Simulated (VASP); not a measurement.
# LiNd (Pm-3m) in VASP: single point with PBE

Aim: the single point of LiNd with PBE.

Program: VASP 6.6.1. These are calculated values, not measurements. Logs are shortened: lines on timing, memory, paths and dates and some standing lists are left out, and cuts for length are marked.

## Step 1: The cell of the first run

The structure is cubic, space group Pm-3m (No. 221). Conventional cell: a = 3.812 Å, b = 3.812 Å, c = 3.812 Å, α = 90.00°, β = 90.00°, γ = 90.00°. Li (site symmetry m-3m) has 8 Nd at 3.30 Å and 6 Li at 3.81 Å within 4.3 Å. Nd (site symmetry m-3m) has 8 Li at 3.30 Å and 6 Nd at 3.81 Å within 4.3 Å.

The cell was generated, and may not be a known phase.

## Step 2: Single point, PBE

Input file INCAR:

```
  PREC = Accurate
  ENCUT = 1000
  EDIFF = 1E-6
  ISMEAR = 0
  SIGMA = 0.1
  LREAL = F
  LASPH = T
  NELM = 300
  ALGO = All
  ISIF = 2
  LWAVE = F
  LCHARG = T
  GGA = PE
  LVHAR = T
  NBANDS = 16
  GGA_COMPAT = F
  LMAXMIX = 6
  ISEARCH = 1
  KPAR = 4
```

Input file KPOINTS:

```
Automatic mesh
0
Gamma
  6 6 6
```

Input file POSCAR:

```
LiNd
1.0
    3.8118694620      0.0000000000      0.0000000000
    0.0000000000      3.8118694620      0.0000000000
    0.0000000000      0.0000000000      3.8118694620
Li Nd
1 1
Direct
    0.0000000000      0.0000000000      0.0000000000
    0.5000000000      0.5000000000      0.5000000000
```

Potentials or basis: VASP PAW PBE potentials, release 64 (Li_sv, Nd).

Started as:

```sh
cat potpaw_PBE.64/Li_sv/POTCAR potpaw_PBE.64/Nd/POTCAR > POTCAR
mpirun -np 4 vasp_std > vasp.out
```

OUTCAR:

```text
PREC = Accurate
   ENCUT = 1000
   EDIFF = 1E-6
   ISMEAR = 0
   LREAL = F
   LASPH = T
   NELM = 300
   ISIF = 2
   GGA = PE

 ion  position               nearest neighbor table
   1  0.000  0.000  0.000-
   2  0.500  0.500  0.500-

  LATTYP: Found a simple cubic cell.
 ALAT       =     3.8118694620

  Lattice vectors:

 A1 = (   3.8118694620,   0.0000000000,   0.0000000000)
 A2 = (   0.0000000000,   3.8118694620,   0.0000000000)
 A3 = (   0.0000000000,   0.0000000000,   3.8118694620)

Analysis of symmetry for initial positions (statically):
=====================================================================
 Subroutine PRICEL returns:
 Original cell was already a primitive cell.

 Routine SETGRP: Setting up the symmetry group for a
 simple cubic supercell.

 Subroutine GETGRP returns: Found 48 space group operations
 (whereof 48 operations were pure point group operations)
 out of a pool of 48 trial point group operations.

The static configuration has the point symmetry O_h .

Analysis of symmetry for dynamics (positions and initial velocities):
=====================================================================
 Subroutine PRICEL returns:
 Original cell was already a primitive cell.

 Routine SETGRP: Setting up the symmetry group for a
 simple cubic supercell.

 Subroutine GETGRP returns: Found 48 space group operations
 (whereof 48 operations were pure point group operations)
 out of a pool of 48 trial point group operations.

The dynamic configuration has the point symmetry O_h .

 Subroutine INISYM returns: Found 48 space group operations
 (whereof 48 operations are pure point group operations),
 and found     1 'primitive' translations

----------------------------------------------------------------------------------------

                                     Primitive cell

  volume of cell :      55.3878

  direct lattice vectors                    reciprocal lattice vectors
     3.811869462  0.000000000  0.000000000     0.262338469  0.000000000  0.000000000
     0.000000000  3.811869462  0.000000000     0.000000000  0.262338469  0.000000000
     0.000000000  0.000000000  3.811869462     0.000000000  0.000000000  0.262338469

  length of vectors
     3.811869462  3.811869462  3.811869462     0.262338469  0.262338469  0.262338469

  position of ions in fractional coordinates (direct lattice)
     0.000000000  0.000000000  0.000000000
     0.500000000  0.500000000  0.500000000

  ion indices of the primitive-cell ions
   primitive index   ion index
                 1           1
                 2           2

----------------------------------------------------------------------------------------

 KPOINTS: Automatic mesh

Automatic generation of k-mesh.
 Grid dimensions read from file:
 generate k-points for:    6    6    6

 Generating k-lattice:

  Cartesian coordinates                     Fractional coordinates (reciprocal lattice)
     0.043723078  0.000000000  0.000000000     0.166666667  0.000000000  0.000000000
     0.000000000  0.043723078  0.000000000     0.000000000  0.166666667  0.000000000
     0.000000000  0.000000000  0.043723078     0.000000000  0.000000000  0.166666667

  Length of vectors
     0.043723078  0.043723078  0.043723078

  Shift w.r.t. Gamma in fractional coordinates (k-lattice)
     0.000000000  0.000000000  0.000000000

 Subroutine IBZKPT returns following result:
 ===========================================

 Found     20 irreducible k-points:

 Following reciprocal coordinates:
            Coordinates               Weight
  0.000000  0.000000  0.000000      1.000000
  0.166667  0.000000  0.000000      6.000000
  0.333333  0.000000  0.000000      6.000000
  0.500000  0.000000  0.000000      3.000000
  0.166667  0.166667  0.000000     12.000000
  0.333333  0.166667  0.000000     24.000000
[... 12 lines left out ...]
  0.500000  0.500000  0.333333      6.000000
  0.500000  0.500000  0.500000      1.000000
   k-points           NKPTS =     20   k-points in BZ     NKDIM =     20   number of bands    NBANDS=     16
   number of dos      NEDOS =    301   number of ions     NIONS =      2
   total plane-waves  NPLWV =  64000
   dimension x,y,z NGX =    40 NGY =   40 NGZ =   40
   dimension x,y,z NGXF=    80 NGYF=   80 NGZF=   80
   ions per type =               1   1
   NGX,Y,Z   is equivalent  to a cutoff of  17.45, 17.45, 17.45 a.u.
   NGXF,Y,Z  is equivalent  to a cutoff of  34.89, 34.89, 34.89 a.u.
 SYSTEM =  unknown system
   PREC   = accura    normal or accurate (medium, high low for compatibility)
   ISTART =      0    job   : 0-new  1-cont  2-samecut
   ICHARG =      2    charge: 1-file 2-atom 10-const
   ISPIN  =      1    spin polarized calculation?
   LNONCOLLINEAR =      F non collinear calculations
   LSORBIT =      F    spin-orbit coupling
   LASPH  =      T    aspherical Exc in radial PAW
   ENCUT  = 1000.0 eV  73.50 Ry    8.57 a.u.   9.83  9.83  9.83*2*pi/ulx,y,z
   NELM   =    300;   NELMIN=  2; NELMDL= -5     # of ELM steps
   EDIFF  = 0.1E-05   stopping-criterion for ELM
   LREAL  =      F    real-space projection
[... 7 lines left out ...]
   TEBEG  =    0.0;   TEEND  =   0.0 temperature during run
   PSTRESS=    0.0 pullay stress
   NELECT =      17.0000    total number of electrons
   NUPDOWN=      -1.0000    fix difference up-down
   EMIN   =  10.00;   EMAX   =-10.00  energy-range for DOS
   EFERMI =   0.00;   METHOD = LEGACY
   ISMEAR =     0;   SIGMA  =   0.10  broadening in eV -4-tet -1-fermi 0-gaus
   EFERMI_NEDOS =   21; number of points for ismear=-14 and -15
   IALGO  =     58    algorithm
   IMIX   =      4    mixing-type and parameters
     AMIX     =   0.40;   BMIX     =  1.00
     AMIX_MAG =   1.60;   BMIX_MAG =  1.00
  volume/ion in A,a.u.               =      27.69       186.89
  Fermi-wavevector in a.u.,A,eV,Ry     =   1.104298  2.086821 16.591965  1.219475
  Thomas-Fermi vector in A             =   2.240769
   LORBIT       =      0    0 simple, 1 ext, 2 COOP (PROOUT), +10 PAW based schemes
   GGA     = PE    functional components
   LHFCALC =     F    Hartree Fock is set to
   AEXX    =    0.0000 exact exchange contribution
   IVDW    =     0    specifies the selected vdW correction
   LEPSILON=     F    determine dielectric tensor
   LRPA    =     F    only Hartree local field effects (RPA)
 non-spin polarized calculation
 Gauss-broadening in eV      SIGMA  =   0.10
  energy-cutoff  :     1000.00
  volume of cell :       55.39
 maximum number of plane-waves:      4012
 NGX is ok and might be reduce to    40

 number of electron      16.9999998 magnetization

 Free energy of the ion-electron system (eV)
  ---------------------------------------------------
  ext. energy  EPLUGINS =         0.00000000
  ---------------------------------------------------
  free energy    TOTEN  =        -6.10046616 eV

  energy without entropy =       -5.97413833  energy(sigma->0) =       -6.03730225

 E-fermi :   3.0903     XC(G=0):  -8.8591

 val. band max:        3.0866304756   @ k =   0.0000   0.0000   0.0000
 cond. band min:       3.0984199613   @ k =   0.1667   0.0000   0.0000
 fundamental gap:      0.0117894857
 Fermi energy:         3.0902827319

 k-point     1 :       0.0000    0.0000    0.0000
  band No.  band energies     occupation
      1     -42.5860      2.00000
      2     -34.1545      2.00000
      3     -15.2534      2.00000
      4     -15.2534      2.00000
      5     -15.2534      2.00000
      6      -0.5655      2.00000
[... 8 lines left out ...]
     15       3.4233      0.00000
     16       7.4472      0.00000

 k-point     2 :       0.1667    0.0000    0.0000
  band No.  band energies     occupation
      1     -42.5858      2.00000
      2     -34.1478      2.00000
      3     -15.3649      2.00000
      4     -15.2433      2.00000
      5     -15.2433      2.00000
      6      -0.2164      2.00000
[... 8 lines left out ...]
     15       3.4146      0.00001
     16       6.4315      0.00000

 k-point     3 :       0.3333    0.0000    0.0000
  band No.  band energies     occupation
      1     -42.5856      2.00000
      2     -34.1343      2.00000
      3     -15.5790      2.00000
      4     -15.2229      2.00000
      5     -15.2229      2.00000
      6       0.5684      2.00000
[... 8 lines left out ...]
     15       3.5034      0.00000
     16       5.3765      0.00000

 k-point     4 :       0.5000    0.0000    0.0000
  band No.  band energies     occupation
      1     -42.5854      2.00000
      2     -34.1275      2.00000
      3     -15.6820      2.00000
      4     -15.2126      2.00000
      5     -15.2126      2.00000
      6       1.0849      2.00000
[... 8 lines left out ...]
     15       3.6602      0.00000
     16       4.9686      0.00000

 k-point     5 :       0.1667    0.1667    0.0000
  band No.  band energies     occupation
      1     -42.5857      2.00000
      2     -34.1411      2.00000
      3     -15.3576      2.00000
      4     -15.3498      2.00000
      5     -15.2333      2.00000
      6       0.1372      2.00000
[... 8 lines left out ...]
     15       3.4740      0.00000
     16       5.6535      0.00000

 k-point     6 :       0.3333    0.1667    0.0000
  band No.  band energies     occupation
      1     -42.5855      2.00000
      2     -34.1276      2.00000
      3     -15.5660      2.00000
      4     -15.3312      2.00000
      5     -15.2133      2.00000
      6       0.9389      2.00000
[... 8 lines left out ...]
     15       3.8079      0.00000
     16       5.0017      0.00000

 k-point     7 :       0.5000    0.1667    0.0000
  band No.  band energies     occupation
      1     -42.5853      2.00000
      2     -34.1208      2.00000
      3     -15.6682      2.00000
      4     -15.3200      2.00000
      5     -15.2032      2.00000
      6       1.5271      2.00000
[... 8 lines left out ...]
     15       4.0222      0.00000
     16       4.8502      0.00000

 k-point     8 :       0.3333    0.3333    0.0000
  band No.  band energies     occupation
      1     -42.5852      2.00000
      2     -34.1141      2.00000
      3     -15.5435      2.00000
      4     -15.5361      2.00000
      5     -15.1939      2.00000
      6       1.6851      2.00000
[... 8 lines left out ...]
     15       4.2706      0.00000
     16       4.8454      0.00000

 k-point     9 :       0.5000    0.3333    0.0000
  band No.  band energies     occupation
      1     -42.5851      2.00000
      2     -34.1074      2.00000
      3     -15.6403      2.00000
      4     -15.5266      2.00000
      5     -15.1842      2.00000
      6       2.0296      2.00000
[... 8 lines left out ...]
     15       4.6145      0.00000
     16       4.7106      0.00000
[... 96 lines left out ...]
 k-point    15 :       0.5000    0.3333    0.1667
  band No.  band energies     occupation
      1     -42.5850      2.00000
      2     -34.1008      2.00000
      3     -15.6262      2.00000
      4     -15.5136      2.00000
      5     -15.2875      2.00000
      6       2.0888      2.00000
[... 8 lines left out ...]
     15       3.7894      0.00000
     16       4.7253      0.00000

 k-point    16 :       0.5000    0.5000    0.1667
  band No.  band energies     occupation
      1     -42.5849      2.00000
      2     -34.0941      2.00000
      3     -15.6121      2.00000
      4     -15.6121      2.00000
      5     -15.2767      2.00000
      6       1.8488      2.00000
[... 8 lines left out ...]
     15       3.7600      0.00000
     16       4.2241      0.00000

 k-point    17 :       0.3333    0.3333    0.3333
  band No.  band energies     occupation
      1     -42.5849      2.00000
      2     -34.0943      2.00000
      3     -15.5087      2.00000
      4     -15.4961      2.00000
      5     -15.4961      2.00000
      6       2.0862      2.00000
[... 8 lines left out ...]
     15       3.4328      0.00000
     16       5.8176      0.00000

 k-point    18 :       0.5000    0.3333    0.3333
  band No.  band energies     occupation
      1     -42.5848      2.00000
      2     -34.0876      2.00000
      3     -15.5977      2.00000
      4     -15.4913      2.00000
      5     -15.4826      2.00000
      6       2.1609      2.00000
[... 8 lines left out ...]
     15       3.3316      0.00079
     16       6.1419      0.00000

 k-point    19 :       0.5000    0.5000    0.3333
  band No.  band energies     occupation
      1     -42.5846      2.00000
      2     -34.0810      2.00000
      3     -15.5833      2.00000
      4     -15.5833      2.00000
      5     -15.4736      2.00000
      6       2.0199      2.00000
[... 8 lines left out ...]
     15       3.2568      0.02194
     16       6.2780      0.00000

 k-point    20 :       0.5000    0.5000    0.5000
  band No.  band energies     occupation
      1     -42.5845      2.00000
      2     -34.0744      2.00000
      3     -15.5688      2.00000
      4     -15.5688      2.00000
      5     -15.5688      2.00000
      6       2.1208      2.00000
[... 8 lines left out ...]
     15       3.2059      0.11721
     16       8.3647      0.00000

------------------------ aborting loop because EDIFF is reached ----------------------------------------

  FORCE on cell =-STRESS in cart. coord.  units (eV):
  Direction    XX          YY          ZZ          XY          YZ          ZX
  --------------------------------------------------------------------------------------
  -------------------------------------------------------------------------------------
  Total       -0.5715904     -0.5715904     -0.5715904      0.0000000      0.0000000     -0.0000000
  in kB      -16.5341329    -16.5341329    -16.5341329      0.0000000      0.0000000     -0.0000000
  external PRESSURE =     -16.5341329 kB  Pullay stress =       0.0000000 kB

 VOLUME and BASIS-vectors are now :
 -----------------------------------------------------------------------------
  energy-cutoff  :     1000.00
  volume of cell :       55.39
      direct lattice vectors                 reciprocal lattice vectors
     3.811869462  0.000000000  0.000000000     0.262338469  0.000000000  0.000000000
     0.000000000  3.811869462  0.000000000     0.000000000  0.262338469  0.000000000
     0.000000000  0.000000000  3.811869462     0.000000000  0.000000000  0.262338469

 POSITION                                       TOTAL-FORCE (eV/Angst)
 -----------------------------------------------------------------------------------
      0.00000      0.00000      0.00000         0.000000      0.000000      0.000000
      1.90593      1.90593      1.90593         0.000000      0.000000      0.000000
 -----------------------------------------------------------------------------------
    total drift:                                0.000000     -0.000000     -0.000000

  FREE ENERGIE OF THE ION-ELECTRON SYSTEM (eV)
  ---------------------------------------------------
  free  energy   TOTEN  =        -6.1004661587 eV

  energy  without entropy=       -5.9741326733  energy(sigma->0) =       -6.03729942
```

It took 2.6 min on 4 MPI ranks of AMD EPYC 7R13 (Zen 3), shared host; peak memory 0.28 GiB.

Results:

```
Free energy            : -6.1005 eV
Pressure               : -1.7 GPa
Band gap on the k mesh : zero (an odd number of electrons rules out a gap without spin polarisation)
```

Caveat: spin-orbit coupling is left out, which moves the levels of the heavy elements; semilocal functionals describe open f shells poorly, which spoils levels, moments and volumes. Spin polarisation is off, so any magnetic state and its effect on volume and gap are missing.
